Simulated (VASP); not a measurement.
# Cr in VASP: notebook

The runs below take Cr through single point, with revPBE.

All numbers are computed with VASP 6.6.1; they aren't measurements. Logs are shortened: lines on timing, memory, paths and dates and some standing lists are left out, and cuts for length are marked.

### Step 1. The cell of the first run

The structure is orthorhombic, space group Fddd (No. 70). Conventional cell: a = 2.403 Å, b = 4.921 Å, c = 8.088 Å, α = 90.00°, β = 90.00°, γ = 90.00°. Within 3.2 Å of Cr (site symmetry 222) lie 14 Cr at 2.40 to 2.97 Å.

### Step 2. Single point, revPBE

Contents of INCAR:

```
  PREC = Accurate
  ENCUT = 520
  EDIFF = 1E-7
  ISMEAR = -1
  SIGMA = 0.1
  LREAL = False
  LASPH = True
  NELM = 80
  ALGO = Normal
  ISIF = 2
  LWAVE = False
  LCHARG = False
  GGA = RE
  NBANDS = 19
```

Contents of KPOINTS:

```
Automatic mesh
0
Gamma
  24 24 13
```

Contents of POSCAR:

```
Cr
1.0
   -1.7396751996      1.7396565127      1.2014174354
    1.7396565127     -1.7396751996      1.2014174354
    2.8594684801      2.8594684801     -1.2014516605
Cr
2
Direct
    0.9999978512      0.0000021488      1.0000000000
    0.7500021488      0.2499978512      0.5000000000
```

Potentials or basis: VASP PAW PBE potentials, release 64 (Cr_pv).

On the command line:

```sh
$ cat potpaw_PBE.64/Cr_pv/POTCAR > POTCAR
$ mpirun -np 1 vasp_std > vasp.out
```

OUTCAR:

```text
PREC = Accurate
   ENCUT = 520
   EDIFF = 1E-7
   ISMEAR = -1
   LREAL = False
   LASPH = True
   NELM = 80
   ISIF = 2
   GGA = RE

 ion  position               nearest neighbor table
   1  1.000  0.000  0.000-   2 2.44   2 2.44   2 2.44   2 2.44   2 2.97   2 2.97   2 2.97   2 2.97

   2  0.750  0.250  0.500-   1 2.44   1 2.44   1 2.44   1 2.44   1 2.97   1 2.97   1 2.97   1 2.97

  Warning from LATTYP: Got some problem with cell dimensions!
  Tried to take original basis but could not verify dimensions!
  LATTYP: Found a base centered monoclinic cell.
 ALAT       =     2.4028348709
 B/A-ratio  =     2.0477970230
 C/A-ratio  =     1.7556585380
 COS(beta)  =    -0.2847747644

  Lattice vectors:

 A1 = (   1.7396751996,  -1.7396565127,  -1.2014174354)
 A2 = (  -1.7396565127,   1.7396751996,  -1.2014174354)
 A3 = (   2.8594497932,   2.8594497932,   1.2013832103)

Analysis of symmetry for initial positions (statically):
=====================================================================
 Subroutine PRICEL returns:
 Original cell was already a primitive cell.

 Routine SETGRP: Setting up the symmetry group for a
 base centered monoclinic supercell.

 Subroutine GETGRP returns: Found  4 space group operations
 (whereof  2 operations were pure point group operations)
 out of a pool of  4 trial point group operations.

The static configuration has the point symmetry C_2 .
 The point group associated with its full space group is C_2h.

Analysis of symmetry for dynamics (positions and initial velocities):
=====================================================================
 Subroutine PRICEL returns:
 Original cell was already a primitive cell.

 Routine SETGRP: Setting up the symmetry group for a
 base centered monoclinic supercell.

 Subroutine GETGRP returns: Found  4 space group operations
 (whereof  2 operations were pure point group operations)
 out of a pool of  4 trial point group operations.

The dynamic configuration has the point symmetry C_2 .
 The point group associated with its full space group is C_2h.

 Subroutine INISYM returns: Found  4 space group operations
 (whereof  2 operations are pure point group operations),
 and found     1 'primitive' translations

----------------------------------------------------------------------------------------

                                     Primitive cell

  volume of cell :      23.9058

  direct lattice vectors                    reciprocal lattice vectors
    -1.739675200  1.739656513  1.201417435    -0.056274146  0.231137370  0.416176442
     1.739656513 -1.739675200  1.201417435     0.231137370 -0.056274146  0.416176442
     2.859468480  2.859468480 -1.201451661     0.174858243  0.174858243  0.000002720

  length of vectors
     2.737933242  2.737933242  4.218602383     0.479368433  0.479368433  0.247286899

  position of ions in fractional coordinates (direct lattice)
     0.999997851  0.000002149  0.000000000
     0.750002149  0.249997851  0.500000000

  ion indices of the primitive-cell ions
   primitive index   ion index
                 1           1
                 2           2

----------------------------------------------------------------------------------------

 KPOINTS: Automatic mesh

Automatic generation of k-mesh.
 Grid dimensions read from file:
 generate k-points for:   24   24   13

 Generating k-lattice:

  Cartesian coordinates                     Fractional coordinates (reciprocal lattice)
    -0.002344756  0.009630724  0.017340685     0.041666667  0.000000000 -0.000000000
     0.009630724 -0.002344756  0.017340685     0.000000000  0.041666667 -0.000000000
     0.013450634  0.013450634  0.000000209     0.000000000  0.000000000  0.076923077

  Length of vectors
     0.019973685  0.019973685  0.019022069

  Shift w.r.t. Gamma in fractional coordinates (k-lattice)
     0.000000000  0.000000000  0.000000000

 Subroutine IBZKPT returns following result:
 ===========================================

 Found   1957 irreducible k-points:

 Following reciprocal coordinates:
            Coordinates               Weight
  0.000000  0.000000  0.000000      1.000000
  0.041667  0.000000 -0.000000      4.000000
  0.083333  0.000000 -0.000000      4.000000
  0.125000  0.000000 -0.000000      4.000000
  0.166667  0.000000  0.000000      4.000000
  0.208333  0.000000  0.000000      4.000000
[... 16 lines left out ...]
  0.416667  0.041667 -0.000000      4.000000
  0.458333  0.041667 -0.000000      4.000000
 [... further k-points ...]
   k-points           NKPTS =   1957   k-points in BZ     NKDIM =   1957   number of bands    NBANDS=     19
   number of dos      NEDOS =    301   number of ions     NIONS =      2
   total plane-waves  NPLWV =  12800
   dimension x,y,z NGX =    20 NGY =   20 NGZ =   32
   dimension x,y,z NGXF=    40 NGYF=   40 NGZF=   64
   ions per type =               2
   NGX,Y,Z   is equivalent  to a cutoff of  12.14, 12.14, 12.61 a.u.
   NGXF,Y,Z  is equivalent  to a cutoff of  24.29, 24.29, 25.22 a.u.
 SYSTEM =  unknown system
   PREC   = accura    normal or accurate (medium, high low for compatibility)
   ISTART =      0    job   : 0-new  1-cont  2-samecut
   ICHARG =      2    charge: 1-file 2-atom 10-const
   ISPIN  =      1    spin polarized calculation?
   LNONCOLLINEAR =      F non collinear calculations
   LSORBIT =      F    spin-orbit coupling
   LASPH  =      T    aspherical Exc in radial PAW
   ENCUT  =  520.0 eV  38.22 Ry    6.18 a.u.   5.09  5.09  7.84*2*pi/ulx,y,z
   NELM   =     80;   NELMIN=  2; NELMDL= -5     # of ELM steps
   EDIFF  = 0.1E-06   stopping-criterion for ELM
   LREAL  =      F    real-space projection
   EDIFFG = 0.1E-05   stopping-criterion for IOM
   NSW    =      0    number of steps for IOM
   IBRION =     -1    ionic relax: 0-MD 1-quasi-New 2-CG
   NFREE  =      0    steps in history (QN), initial steepest desc. (CG)
   ISIF   =      2    stress and relaxation
   ISYM   =      2    0-nonsym 1-usesym 2-fastsym
   POTIM  = 0.5000    time-step for ionic-motion
   TEBEG  =    0.0;   TEEND  =   0.0 temperature during run
   PSTRESS=    0.0 pullay stress
   NELECT =      24.0000    total number of electrons
   NUPDOWN=      -1.0000    fix difference up-down
   EMIN   =  10.00;   EMAX   =-10.00  energy-range for DOS
   EFERMI =   0.00;   METHOD = LEGACY
   ISMEAR =    -1;   SIGMA  =   0.10  broadening in eV -4-tet -1-fermi 0-gaus
   EFERMI_NEDOS =   21; number of points for ismear=-14 and -15
   IALGO  =     38    algorithm
   IMIX   =      4    mixing-type and parameters
     AMIX     =   0.40;   BMIX     =  1.00
     AMIX_MAG =   1.60;   BMIX_MAG =  1.00
  volume/ion in A,a.u.               =      11.95        80.66
  Fermi-wavevector in a.u.,A,eV,Ry     =   1.639246  3.097725 36.560571  2.687126
  Thomas-Fermi vector in A             =   2.730083
   LORBIT       =      0    0 simple, 1 ext, 2 COOP (PROOUT), +10 PAW based schemes
   GGA     = RE    functional components
   LHFCALC =     F    Hartree Fock is set to
   AEXX    =    0.0000 exact exchange contribution
   IVDW    =     0    specifies the selected vdW correction
   LEPSILON=     F    determine dielectric tensor
   LRPA    =     F    only Hartree local field effects (RPA)
 non-spin polarized calculation
  energy-cutoff  :      520.00
  volume of cell :       23.91
 maximum number of plane-waves:       663
   NGX = 11   NGY = 11   NGZ = 15

 number of electron      24.0000002 magnetization

 Free energy of the ion-electron system (eV)
  ---------------------------------------------------
  ext. energy  EPLUGINS =         0.00000000
  ---------------------------------------------------
  free energy    TOTEN  =       -17.84873378 eV

  energy without entropy =      -17.78880860  energy(sigma->0) =      -17.81877119

 E-fermi :  10.4347     XC(G=0): -13.3706

 val. band max:       10.4345627648   @ k =   0.4583   0.0417   0.1538
 cond. band min:      10.4349546244   @ k =   0.0833   0.0000   0.0769
 fundamental gap:      0.0003918595
 Fermi energy:        10.4347187880

 k-point     1 :       0.0000    0.0000    0.0000
  band No.  band energies     occupation
      1     -33.0300      2.00000
      2     -32.4909      2.00000
      3     -32.2467      2.00000
      4     -32.1552      2.00000
      5     -32.1505      2.00000
      6     -32.0789      2.00000
[... 11 lines left out ...]
     18      13.0093      0.00000
     19      17.8124      0.00000

 k-point     2 :       0.0417    0.0000   -0.0000
  band No.  band energies     occupation
      1     -33.0247      2.00000
      2     -32.4921      2.00000
      3     -32.2494      2.00000
      4     -32.1687      2.00000
      5     -32.1650      2.00000
      6     -32.0797      2.00000
[... 11 lines left out ...]
     18      13.1251      0.00000
     19      17.8147      0.00000

 k-point     3 :       0.0833    0.0000   -0.0000
  band No.  band energies     occupation
      1     -33.0093      2.00000
      2     -32.4957      2.00000
      3     -32.2598      2.00000
      4     -32.2076      2.00000
      5     -32.2051      2.00000
      6     -32.0827      2.00000
[... 11 lines left out ...]
     18      13.6592      0.00000
     19      17.8039      0.00000

 k-point     4 :       0.1250    0.0000   -0.0000
  band No.  band energies     occupation
      1     -32.9849      2.00000
      2     -32.5020      2.00000
      3     -32.2977      2.00000
      4     -32.2702      2.00000
      5     -32.2448      2.00000
      6     -32.0883      2.00000
[... 11 lines left out ...]
     18      14.3853      0.00000
     19      17.8057      0.00000

 k-point     5 :       0.1667    0.0000    0.0000
  band No.  band energies     occupation
      1     -32.9534      2.00000
      2     -32.5122      2.00000
      3     -32.3771      2.00000
      4     -32.3491      2.00000
      5     -32.2648      2.00000
      6     -32.0959      2.00000
[... 11 lines left out ...]
     18      15.1006      0.00000
     19      17.8079      0.00000
[... 334 lines left out ...]
      2     -32.8649      2.00000
      3     -32.7039      2.00000
      4     -32.4949      2.00000
      5     -32.3348      2.00000
      6     -32.1418      2.00000
[... 11 lines left out ...]
     18      17.0062      0.00000
     19      17.8196      0.00000

 k-point    22 :       0.3750    0.0417   -0.0000
  band No.  band energies     occupation
      1     -32.9760      2.00000
      2     -32.9108      2.00000
      3     -32.6967      2.00000
      4     -32.4867      2.00000
      5     -32.3554      2.00000
      6     -32.1538      2.00000
[... 11 lines left out ...]
     18      17.1586      0.00000
     19      17.8165      0.00000

 k-point    23 :       0.4167    0.0417   -0.0000
  band No.  band energies     occupation
      1     -33.0200      2.00000
      2     -32.9438      2.00000
      3     -32.6873      2.00000
      4     -32.4726      2.00000
      5     -32.3773      2.00000
      6     -32.1638      2.00000
[... 11 lines left out ...]
     18      17.1132      0.00000
     19      17.8075      0.00000

 k-point    24 :       0.4583    0.0417   -0.0000
  band No.  band energies     occupation
      1     -33.0380      2.00000
      2     -32.9567      2.00000
      3     -32.6821      2.00000
      4     -32.4544      2.00000
      5     -32.4008      2.00000
      6     -32.1702      2.00000
[... 11 lines left out ...]
     18      16.9276      0.00000
     19      17.8047      0.00000

 [... further k-points ...]
[... 5 lines left out ...]
  --------------------------------------------------------------------------------------
  -------------------------------------------------------------------------------------
  Total       -0.0689883     -0.0689883     -0.0473338     -0.0072698     -0.0000443     -0.0000443
  in kB       -4.6236211     -4.6236211     -3.1723270     -0.4872229     -0.0029705     -0.0029714
  external PRESSURE =      -4.1398564 kB  Pullay stress =       0.0000000 kB

 VOLUME and BASIS-vectors are now :
 -----------------------------------------------------------------------------
  energy-cutoff  :      520.00
  volume of cell :       23.91
      direct lattice vectors                 reciprocal lattice vectors
    -1.739675200  1.739656513  1.201417435    -0.056274146  0.231137370  0.416176442
     1.739656513 -1.739675200  1.201417435     0.231137370 -0.056274146  0.416176442
     2.859468480  2.859468480 -1.201451661     0.174858243  0.174858243  0.000002720

 POSITION                                       TOTAL-FORCE (eV/Angst)
 -----------------------------------------------------------------------------------
     -1.73967      1.73965      1.20142         0.000001     -0.000001     -0.000000
      0.55988      2.29957      0.60069        -0.000001      0.000001      0.000000
 -----------------------------------------------------------------------------------
    total drift:                                0.000000     -0.000000     -0.000000

  FREE ENERGIE OF THE ION-ELECTRON SYSTEM (eV)
  ---------------------------------------------------
  free  energy   TOTEN  =       -17.8487337771 eV

  energy  without entropy=      -17.7888086047  energy(sigma->0) =      -17.81877119
```

Run time: 12 min. Hardware: 1 thread of Intel Xeon 8259CL, shared host; peak memory 0.76 GiB.

What came out:

| Property | Result |
| --- | --- |
| Free energy | -17.8487 eV |
| Pressure | -0.4 GPa |
| Band gap on the k mesh | zero (bands 12 and 13 overlap by 0.90 eV) |

Stress tensor (GPa, compression positive):
```
-0.46 -0.05  0.00
-0.05 -0.46  0.00
 0.00  0.00 -0.32
```

Levels at points of the mesh, in eV from the Fermi level:
```tsv
k point	band 10	band 11	band 12	band 13	band 14	band 15
(0.00, 0.00, 0.00)	-1.48	-0.72	0.43	0.73	0.73	1.35
(0.50, 0.00, 0.00)	-1.22	-0.57	-0.01	1.30	1.65	1.93
(0.50, 0.50, 0.00)	-2.01	-1.92	-1.92	1.68	1.68	2.18
```

Caveat: the PAW data sets were made with another functional, which shifts forces and pressure a little; the run has no spin polarisation.

### Step 3. Single point, revPBE, collinear spin, ferromagnetic start

Contents of INCAR:

```
SYSTEM = Cr
  PREC = Accurate
  ENCUT = 520
  EDIFF = 1E-6
  ISMEAR = -1
  SIGMA = 0.05
  LREAL = .False.
  LASPH = .True.
  NELM = 150
  ALGO = Normal
  ISIF = 2
  LWAVE = .False.
  LCHARG = .False.
  ISPIN = 2
  MAGMOM = 1.5 1.5
  LORBIT = 11
  LMAXMIX = 4
  GGA = RE
  NBANDS = 23
  ISYM = 0
  KPAR = 4
```

Contents of KPOINTS:

```
Automatic mesh
0
Gamma
  14 14 10
  0 0 0
```

Contents of POSCAR:

```
Cr
1.0
   -1.7405303107      1.7404145978      1.2013025804
    1.7404145978     -1.7405303107      1.2013025804
    2.8573044101      2.8573044101     -1.2015145088
Cr
2
Direct
    0.9999685044      0.0000314956      0.0000000000
    0.7500314956      0.2499685044      0.5000000000
```

Potentials or basis: VASP PAW PBE potentials, release 64 (Cr_pv).

On the command line:

```sh
$ cat potpaw_PBE.64/Cr_pv/POTCAR > POTCAR
$ mpirun -np 4 vasp_std > vasp.out
```

Wall time 6.4 min (4 MPI ranks of Oxide Virtual Turin-like, shared host); peak memory 0.71 GiB.

It converged, with:

```
Free energy                                           : -17.8289 eV
Pressure                                              : -0.5 GPa
Band gap on the k mesh                                : zero (filled and empty bands overlap)
Net moment                                            : 0.00 μB per cell
Valence electrons inside the program's atomic spheres : Cr 11.03
```

Stress tensor (GPa, compression positive):
```
-0.42 -0.13  0.00
-0.13 -0.42  0.00
 0.00  0.00 -0.55
```

Levels at points of the mesh, in eV from the Fermi level:
Spin up:
```csv
k point,band 8,band 9,band 10,band 11,band 12,band 13,band 14,band 15,band 16,band 17
"(0.00, 0.00, 0.00)",-4.00,-1.66,-1.47,-0.72,0.45,0.74,0.75,1.38,1.52,1.55
"(0.50, 0.00, 0.00)",-3.71,-3.00,-1.21,-0.56,0.00,1.32,1.66,1.94,2.36,3.96
"(0.00, 0.50, 0.00)",-3.71,-3.00,-1.21,-0.56,0.00,1.32,1.66,1.94,2.36,3.96
"(0.50, 0.50, 0.00)",-3.37,-2.00,-2.00,-1.91,-1.91,1.70,1.70,2.18,2.18,3.91
"(0.00, 0.00, 0.50)",-5.26,-1.50,-1.50,-0.97,-0.97,0.29,0.29,1.06,1.06,2.09
"(0.50, 0.00, 0.50)",-3.71,-3.01,-1.21,-0.56,0.00,1.32,1.67,1.94,2.36,3.96
"(0.00, 0.50, 0.50)",-3.71,-3.01,-1.21,-0.56,0.00,1.32,1.67,1.94,2.36,3.96
"(0.50, 0.50, 0.50)",-4.05,-2.35,-2.35,0.64,0.64,1.31,1.31,2.16,2.16,2.48
```
Spin down:
```csv
k point,band 9,band 10,band 11,band 12,band 13,band 14,band 15,band 16
"(0.00, 0.00, 0.00)",-1.66,-1.47,-0.72,0.45,0.74,0.75,1.38,1.52
"(0.50, 0.00, 0.00)",-3.00,-1.21,-0.56,0.00,1.32,1.66,1.94,2.36
"(0.00, 0.50, 0.00)",-3.00,-1.21,-0.56,0.00,1.32,1.66,1.94,2.36
"(0.50, 0.50, 0.00)",-2.00,-2.00,-1.91,-1.91,1.70,1.70,2.18,2.18
"(0.00, 0.00, 0.50)",-1.50,-1.50,-0.97,-0.97,0.29,0.29,1.06,1.06
"(0.50, 0.00, 0.50)",-3.01,-1.21,-0.56,0.00,1.32,1.67,1.94,2.36
"(0.00, 0.50, 0.50)",-3.01,-1.21,-0.56,0.00,1.32,1.67,1.94,2.36
"(0.50, 0.50, 0.50)",-2.35,-2.35,0.64,0.64,1.31,1.31,2.16,2.16
```

Caveat: an empty level that is flat over the whole mesh can mark a ghost state of the potentials, or a narrow d or f band; the moments typed at the start vanished in this run; the PAW data sets were made with another functional, which shifts forces and pressure a little.
